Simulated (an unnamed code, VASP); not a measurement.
**TiSi2 in VASP and in the unnamed code**

```
Ti Si
1.0
     0.00000    4.20036    4.26150
     2.43423    0.00000    4.26150
     2.43423    4.20036    0.00000
Ti Si
2 4
Direct
  0.75000 0.75000 0.75000
  0.50000 0.50000 0.50000
  0.08300 0.41700 0.08300
  0.41700 0.08300 0.41700
  0.16700 0.83300 0.16700
  0.83300 0.16700 0.83300
```

Change from the starting cell: equal xx and yy strain of +2 %.

Alike in both runs: task single point; functional PBEsol; k mesh 8 × 8 × 8; occupations fermi-dirac, width 0.08 eV; no spin polarisation.

```csv
,VASP,unnamed code
version,VASP 6.6.1,unnamed code
potentials or method,"VASP PAW PBE potentials, release 64 (Ti_sv, Si), cutoff 500 eV","all-electron LAPW, scalar-relativistic"
```

```csv
,VASP,unnamed code,unnamed code less VASP
pressure (GPa),-6.3,-6.5,-0.14
"traceless stress, the component that is largest in VASP (GPa)",2.79,2.72,-0.067
rms of the force components (eV/Å),0.063,0.062,-0.0002
```

VASP's potentials were made for PBE, not for PBEsol. Atom by atom the forces differ by 0.000 eV/Å (rms over components). The unnamed code ran all-electron here, and VASP with PAW potentials.

Cost of the runs:

- unnamed code: 41 s of wall time on 2 threads of an Arm Neoverse V2, started by `dft run input.yaml --threads 2 --pin off --max-ram 8192MiB --backend cpu --events-out ev --progress --plain --runs-dir out`.

Each run was timed once on a shared host, so it is rough. A run may also have computed things that aren't shown. The unnamed code was a development build.
